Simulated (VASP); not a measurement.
# Pb (Pm-3n) in VASP: a series of runs

The runs below take Pb through single point, with revPBE.

Everything below comes from runs of VASP 6.6.1. Logs are shortened: lines on timing, memory, paths and dates and some standing lists are left out, and cuts for length are marked.

### Step 1. The cell of the first run

It takes space group Pm-3n (No. 223, cubic). Conventional cell: a = 6.471 Å, b = 6.471 Å, c = 6.471 Å, α = 90.00°, β = 90.00°, γ = 90.00°. Pb (site symmetry m-3) has 12 Pb at 3.62 Å within 4.8 Å. Pb (site symmetry -4m2) has 14 Pb at 3.24 to 3.96 Å within 4.3 Å.

### Step 2. Single point, revPBE

The input, INCAR:

```
ALGO = Normal ; EDIFF = 1E-7
ENCUT = 520 ; GGA = RE
ISIF = 2 ; ISMEAR = -1
LASPH = True ; LCHARG = False
LREAL = False ; LWAVE = False
NBANDS = 66 ; NELM = 60
PREC = Accurate ; SIGMA = 0.1
```

The input, KPOINTS:

```
k-points
0
Gamma
  4 4 4
```

The input, POSCAR:

```
Pb
1.0
    6.4712306477      0.0000000000      0.0000000000
    0.0000000000      6.4712306477      0.0000000000
    0.0000000000      0.0000000000      6.4712306477
Pb
8
Direct
    0.0000000000      0.0000000000      0.0000000000
    0.5000000000      0.5000000000      0.5000000000
    0.2500000000      0.0000000000      0.5000000000
    0.7500000000      0.0000000000      0.5000000000
    0.5000000000      0.2500000000      0.0000000000
    0.5000000000      0.7500000000      1.0000000000
    1.0000000000      0.5000000000      0.2500000000
    1.0000000000      0.5000000000      0.7500000000
```

Potentials or basis: VASP PAW PBE potentials, release 64 (Pb_d).

The run is started by

```console
cat potpaw_PBE.64/Pb_d/POTCAR > POTCAR
mpirun -np 1 vasp_std > vasp.out
```

OUTCAR:

```text
EDIFF = 1E-7
   ENCUT = 520
   GGA = RE
   ISIF = 2
   ISMEAR = -1
   LASPH = True
   LREAL = False
   NELM = 60
   PREC = Accurate

 ion  position               nearest neighbor table
   1  0.000  0.000  0.000-   3 3.62   4 3.62   5 3.62   6 3.62   7 3.62   8 3.62   3 3.62   4 3.62
                             7 3.62   8 3.62   5 3.62   6 3.62
   2  0.500  0.500  0.500-   3 3.62   4 3.62   5 3.62   6 3.62   7 3.62   8 3.62   5 3.62   6 3.62
                             3 3.62   4 3.62   7 3.62   8 3.62
   3  0.250  0.000  0.500-   4 3.24   4 3.24   1 3.62   1 3.62   2 3.62   2 3.62   8 3.96   5 3.96
                             5 3.96   6 3.96   6 3.96   7 3.96   8 3.96   7 3.96
   4  0.750  0.000  0.500-   3 3.24   3 3.24   1 3.62   1 3.62   2 3.62   2 3.62   8 3.96   5 3.96
                             5 3.96   6 3.96   6 3.96   7 3.96   8 3.96   7 3.96
   5  0.500  0.250  0.000-   6 3.24   6 3.24   1 3.62   2 3.62   2 3.62   1 3.62   8 3.96   4 3.96
                             3 3.96   4 3.96   3 3.96   7 3.96   7 3.96   8 3.96
   6  0.500  0.750  0.000-   5 3.24   5 3.24   1 3.62   2 3.62   2 3.62   1 3.62   8 3.96   4 3.96
                             3 3.96   4 3.96   3 3.96   7 3.96   7 3.96   8 3.96
   7  0.000  0.500  0.250-   8 3.24   8 3.24   1 3.62   2 3.62   1 3.62   2 3.62   3 3.96   4 3.96
                             5 3.96   3 3.96   4 3.96   6 3.96   5 3.96   6 3.96
   8  0.000  0.500  0.750-   7 3.24   7 3.24   1 3.62   2 3.62   1 3.62   2 3.62   3 3.96   4 3.96
                             5 3.96   3 3.96   4 3.96   6 3.96   5 3.96   6 3.96

  LATTYP: Found a simple cubic cell.
 ALAT       =     6.4712306477

  Lattice vectors:

 A1 = (   6.4712306477,   0.0000000000,   0.0000000000)
 A2 = (   0.0000000000,   6.4712306477,   0.0000000000)
 A3 = (   0.0000000000,   0.0000000000,   6.4712306477)

Analysis of symmetry for initial positions (statically):
=====================================================================
 Subroutine PRICEL returns:
 Original cell was already a primitive cell.

 Routine SETGRP: Setting up the symmetry group for a
 simple cubic supercell.

 Subroutine GETGRP returns: Found 48 space group operations
 (whereof 24 operations were pure point group operations)
 out of a pool of 48 trial point group operations.

The static configuration has the point symmetry T_h .
 The point group associated with its full space group is O_h .

Analysis of symmetry for dynamics (positions and initial velocities):
=====================================================================
 Subroutine PRICEL returns:
 Original cell was already a primitive cell.

 Routine SETGRP: Setting up the symmetry group for a
 simple cubic supercell.

 Subroutine GETGRP returns: Found 48 space group operations
 (whereof 24 operations were pure point group operations)
 out of a pool of 48 trial point group operations.

The dynamic configuration has the point symmetry T_h .
 The point group associated with its full space group is O_h .

 Subroutine INISYM returns: Found 48 space group operations
 (whereof 24 operations are pure point group operations),
 and found     1 'primitive' translations

----------------------------------------------------------------------------------------

                                     Primitive cell

  volume of cell :     270.9946

  direct lattice vectors                    reciprocal lattice vectors
     6.471230648  0.000000000  0.000000000     0.154530112  0.000000000  0.000000000
     0.000000000  6.471230648  0.000000000     0.000000000  0.154530112  0.000000000
     0.000000000  0.000000000  6.471230648     0.000000000  0.000000000  0.154530112

  length of vectors
     6.471230648  6.471230648  6.471230648     0.154530112  0.154530112  0.154530112

  position of ions in fractional coordinates (direct lattice)
     0.000000000  0.000000000  0.000000000
     0.500000000  0.500000000  0.500000000
     0.250000000  0.000000000  0.500000000
     0.750000000  0.000000000  0.500000000
     0.500000000  0.250000000  0.000000000
     0.500000000  0.750000000  0.000000000
     0.000000000  0.500000000  0.250000000
     0.000000000  0.500000000  0.750000000

  ion indices of the primitive-cell ions
   primitive index   ion index
                 1           1
                 2           2
                 3           3
                 4           4
                 5           5
                 6           6
                 7           7
                 8           8

----------------------------------------------------------------------------------------

 KPOINTS: k-points

Automatic generation of k-mesh.
 Grid dimensions read from file:
 generate k-points for:    4    4    4

 Generating k-lattice:

  Cartesian coordinates                     Fractional coordinates (reciprocal lattice)
     0.038632528  0.000000000  0.000000000     0.250000000  0.000000000  0.000000000
     0.000000000  0.038632528  0.000000000     0.000000000  0.250000000  0.000000000
     0.000000000  0.000000000  0.038632528     0.000000000  0.000000000  0.250000000

  Length of vectors
     0.038632528  0.038632528  0.038632528

  Shift w.r.t. Gamma in fractional coordinates (k-lattice)
     0.000000000  0.000000000  0.000000000

 Subroutine IBZKPT returns following result:
 ===========================================

 Found     10 irreducible k-points:

 Following reciprocal coordinates:
            Coordinates               Weight
  0.000000  0.000000  0.000000      1.000000
  0.250000  0.000000  0.000000      6.000000
  0.500000  0.000000  0.000000      3.000000
  0.250000  0.250000  0.000000     12.000000
  0.500000  0.250000  0.000000     12.000000
  0.500000  0.500000  0.000000      3.000000
  0.250000  0.250000  0.250000      8.000000
  0.500000  0.250000  0.250000     12.000000
  0.500000  0.500000  0.250000      6.000000
  0.500000  0.500000  0.500000      1.000000
   k-points           NKPTS =     10   k-points in BZ     NKDIM =     10   number of bands    NBANDS=     66
   number of dos      NEDOS =    301   number of ions     NIONS =      8
   total plane-waves  NPLWV = 110592
   dimension x,y,z NGX =    48 NGY =   48 NGZ =   48
   dimension x,y,z NGXF=    96 NGYF=   96 NGZF=   96
   ions per type =               8
   NGX,Y,Z   is equivalent  to a cutoff of  12.33, 12.33, 12.33 a.u.
   NGXF,Y,Z  is equivalent  to a cutoff of  24.66, 24.66, 24.66 a.u.
 SYSTEM =  unknown system
   PREC   = accura    normal or accurate (medium, high low for compatibility)
   ISTART =      0    job   : 0-new  1-cont  2-samecut
   ICHARG =      2    charge: 1-file 2-atom 10-const
   ISPIN  =      1    spin polarized calculation?
   LNONCOLLINEAR =      F non collinear calculations
   LSORBIT =      F    spin-orbit coupling
   LASPH  =      T    aspherical Exc in radial PAW
   ENCUT  =  520.0 eV  38.22 Ry    6.18 a.u.  12.03 12.03 12.03*2*pi/ulx,y,z
   NELM   =     60;   NELMIN=  2; NELMDL= -5     # of ELM steps
   EDIFF  = 0.1E-06   stopping-criterion for ELM
   LREAL  =      F    real-space projection
   EDIFFG = 0.1E-05   stopping-criterion for IOM
   NSW    =      0    number of steps for IOM
   IBRION =     -1    ionic relax: 0-MD 1-quasi-New 2-CG
   NFREE  =      0    steps in history (QN), initial steepest desc. (CG)
   ISIF   =      2    stress and relaxation
   ISYM   =      2    0-nonsym 1-usesym 2-fastsym
   POTIM  = 0.5000    time-step for ionic-motion
   TEBEG  =    0.0;   TEEND  =   0.0 temperature during run
   PSTRESS=    0.0 pullay stress
   NELECT =     112.0000    total number of electrons
   NUPDOWN=      -1.0000    fix difference up-down
   EMIN   =  10.00;   EMAX   =-10.00  energy-range for DOS
   EFERMI =   0.00;   METHOD = LEGACY
   ISMEAR =    -1;   SIGMA  =   0.10  broadening in eV -4-tet -1-fermi 0-gaus
   EFERMI_NEDOS =   21; number of points for ismear=-14 and -15
   IALGO  =     38    algorithm
   IMIX   =      4    mixing-type and parameters
     AMIX     =   0.40;   BMIX     =  1.00
     AMIX_MAG =   1.60;   BMIX_MAG =  1.00
  volume/ion in A,a.u.               =      33.87       228.60
  Fermi-wavevector in a.u.,A,eV,Ry     =   1.219441  2.304408 20.232342  1.487035
  Thomas-Fermi vector in A             =   2.354693
   LORBIT       =      0    0 simple, 1 ext, 2 COOP (PROOUT), +10 PAW based schemes
   GGA     = RE    functional components
   LHFCALC =     F    Hartree Fock is set to
   AEXX    =    0.0000 exact exchange contribution
   IVDW    =     0    specifies the selected vdW correction
   LEPSILON=     F    determine dielectric tensor
   LRPA    =     F    only Hartree local field effects (RPA)
 non-spin polarized calculation
  energy-cutoff  :      520.00
  volume of cell :      270.99
 maximum number of plane-waves:      7400
   NGX = 25   NGY = 25   NGZ = 25

 number of electron     112.0000080 magnetization

 Free energy of the ion-electron system (eV)
  ---------------------------------------------------
  ext. energy  EPLUGINS =         0.00000000
  ---------------------------------------------------
  free energy    TOTEN  =       -25.50960847 eV

  energy without entropy =      -25.33143028  energy(sigma->0) =      -25.42051937

 E-fermi :   6.2292     XC(G=0):  -9.5799

 val. band max:        6.1559855733   @ k =   0.5000   0.5000   0.2500
 cond. band min:       6.2628562788   @ k =   0.5000   0.2500   0.2500
 fundamental gap:      0.1068707055
 Fermi energy:         6.2292256631

 k-point     1 :       0.0000    0.0000    0.0000
  band No.  band energies     occupation
      1     -11.0906      2.00000
      2     -11.0832      2.00000
      3     -11.0832      2.00000
      4     -10.9359      2.00000
      5     -10.9359      2.00000
      6     -10.9359      2.00000
[... 58 lines left out ...]
     65       9.0425      0.00000
     66       9.0425      0.00000

 k-point     2 :       0.2500    0.0000    0.0000
  band No.  band energies     occupation
      1     -11.0870      2.00000
      2     -11.0833      2.00000
      3     -11.0146      2.00000
      4     -10.9465      2.00000
      5     -10.9236      2.00000
      6     -10.9236      2.00000
[... 610 lines left out ...]
     65       8.0643      0.00000
     66       8.0643      0.00000

------------------------ aborting loop because EDIFF is reached ----------------------------------------

  FORCE on cell =-STRESS in cart. coord.  units (eV):
  Direction    XX          YY          ZZ          XY          YZ          ZX
  --------------------------------------------------------------------------------------
  -------------------------------------------------------------------------------------
  Total       -0.1063789     -0.1063789     -0.1063789     -0.0000000      0.0000000     -0.0000000
  in kB       -0.6289347     -0.6289347     -0.6289347     -0.0000000      0.0000000     -0.0000000
  external PRESSURE =      -0.6289347 kB  Pullay stress =       0.0000000 kB

 VOLUME and BASIS-vectors are now :
 -----------------------------------------------------------------------------
  energy-cutoff  :      520.00
  volume of cell :      270.99
      direct lattice vectors                 reciprocal lattice vectors
     6.471230648  0.000000000  0.000000000     0.154530112  0.000000000  0.000000000
     0.000000000  6.471230648  0.000000000     0.000000000  0.154530112  0.000000000
     0.000000000  0.000000000  6.471230648     0.000000000  0.000000000  0.154530112

 POSITION                                       TOTAL-FORCE (eV/Angst)
 -----------------------------------------------------------------------------------
      0.00000      0.00000      0.00000         0.000000      0.000000      0.000000
      3.23562      3.23562      3.23562         0.000000      0.000000      0.000000
      1.61781      0.00000      3.23562         0.000000     -0.000000      0.000000
      4.85342      0.00000      3.23562        -0.000000      0.000000      0.000000
      3.23562      1.61781      0.00000        -0.000000     -0.000000     -0.000000
      3.23562      4.85342      0.00000        -0.000000      0.000000      0.000000
      0.00000      3.23562      1.61781         0.000000      0.000000     -0.000000
      0.00000      3.23562      4.85342         0.000000      0.000000      0.000000
 -----------------------------------------------------------------------------------
    total drift:                                0.000000     -0.000000      0.000000

  FREE ENERGIE OF THE ION-ELECTRON SYSTEM (eV)
  ---------------------------------------------------
  free  energy   TOTEN  =       -25.5096084701 eV

  energy  without entropy=      -25.3314302787  energy(sigma->0) =      -25.42051937
```

It took 3.6 min on 1 thread of AMD EPYC 7R43 (Zen 3), shared host; peak memory 0.34 GiB.

What came out:

```yaml
Free_energy: -25.5096 eV
Pressure: -0.1 GPa
Band_gap_on_the_k_mesh: zero (bands 56 and 57 overlap by 0.82 eV)
```

Caveat: the PAW data sets were made with another functional, which shifts forces and pressure a little; spin-orbit coupling is left out, which moves the levels of the heavy elements.

### Step 3. Single point, revPBE

The input, INCAR:

```
SYSTEM = Pb
  PREC = Accurate
  ENCUT = 520
  EDIFF = 1E-7
  ISMEAR = -1
  SIGMA = 0.1
  LREAL = .False.
  LASPH = .True.
  NELM = 100
  ALGO = Normal
  ISIF = 2
  LWAVE = .False.
  LCHARG = .False.
  GGA = RE
  NBANDS = 66
```

The input, KPOINTS:

```
Automatic mesh
0
Gamma
  5 5 5
  0 0 0
```

POSCAR is that of step 2.

Potentials or basis: VASP PAW PBE potentials, release 64 (Pb_d).

The run is started by

```console
cat potpaw_PBE.64/Pb_d/POTCAR > POTCAR
mpirun -np 1 vasp_std > vasp.out
```

OUTCAR:

```text
SYSTEM = Pb
   PREC = Accurate
   ENCUT = 520
   EDIFF = 1E-7
   ISMEAR = -1
   LREAL = .False.
   LASPH = .True.
   NELM = 100
   ISIF = 2
   GGA = RE

 ion  position               nearest neighbor table
   1  0.000  0.000  0.000-   3 3.62   4 3.62   5 3.62   6 3.62   7 3.62   8 3.62   3 3.62   4 3.62
                             7 3.62   8 3.62   5 3.62   6 3.62
   2  0.500  0.500  0.500-   3 3.62   4 3.62   5 3.62   6 3.62   7 3.62   8 3.62   5 3.62   6 3.62
                             3 3.62   4 3.62   7 3.62   8 3.62
   3  0.250  0.000  0.500-   4 3.24   4 3.24   1 3.62   1 3.62   2 3.62   2 3.62   8 3.96   5 3.96
                             5 3.96   6 3.96   6 3.96   7 3.96   8 3.96   7 3.96
[... 896 lines left out ...]
  in kB       -3.2660425     -3.2660425     -3.2660425     -0.0000000      0.0000000      0.0000000
  external PRESSURE =      -3.2660425 kB  Pullay stress =       0.0000000 kB

 VOLUME and BASIS-vectors are now :
 -----------------------------------------------------------------------------
  energy-cutoff  :      520.00
  volume of cell :      270.99
      direct lattice vectors                 reciprocal lattice vectors
     6.471230648  0.000000000  0.000000000     0.154530112  0.000000000  0.000000000
     0.000000000  6.471230648  0.000000000     0.000000000  0.154530112  0.000000000
     0.000000000  0.000000000  6.471230648     0.000000000  0.000000000  0.154530112

 POSITION                                       TOTAL-FORCE (eV/Angst)
 -----------------------------------------------------------------------------------
      0.00000      0.00000      0.00000        -0.000000     -0.000000     -0.000000
      3.23562      3.23562      3.23562        -0.000000     -0.000000     -0.000000
      1.61781      0.00000      3.23562        -0.000000      0.000000      0.000000
      4.85342      0.00000      3.23562         0.000000      0.000000     -0.000000
      3.23562      1.61781      0.00000         0.000000      0.000000     -0.000000
      3.23562      4.85342      0.00000        -0.000000     -0.000000      0.000000
      0.00000      3.23562      1.61781         0.000000     -0.000000      0.000000
      0.00000      3.23562      4.85342        -0.000000     -0.000000     -0.000000
 -----------------------------------------------------------------------------------
    total drift:                                0.000000     -0.000000      0.000000

  FREE ENERGIE OF THE ION-ELECTRON SYSTEM (eV)
  ---------------------------------------------------
  free  energy   TOTEN  =       -25.6349073991 eV

  energy  without entropy=      -25.4746557212  energy(sigma->0) =      -25.55478156
```

stdout:

```text
POSCAR found type information on POSCAR Pb
 POSCAR found :  1 types and       8 ions
 scaLAPACK will be used
 -----------------------------------------------------------------------------
|                                                                             |
|                                                                             |
|     You enforced a specific xc type in the INCAR file but a different       |
|     I HOPE YOU KNOW WHAT YOU ARE DOING!                                     |
|                                                                             |
 -----------------------------------------------------------------------------

 LDA part: xc-table for (Slater+PW92), standard interpolation
 POSCAR, INCAR and KPOINTS ok, starting setup
 FFT: planning ... GRIDC
 FFT: planning ... GRID_SOFT
 FFT: planning ... GRID
 WAVECAR not read
 entering main loop
```

Wall time 4.2 min (1 thread of AMD EPYC 7R43 (Zen 3), shared host); peak memory 0.33 GiB.

What came out:

| Item | Value |
| --- | --- |
| Free energy | -25.6349 eV |
| Pressure | -0.3 GPa |
| Band gap on the k mesh | zero (bands 56 and 57 overlap by 1.21 eV) |

Caveat: the PAW data sets were made with another functional, which shifts forces and pressure a little; spin-orbit coupling is left out, which moves the levels of the heavy elements.

The gap in the log of VASP goes by the Fermi energy; the results here count the filled bands.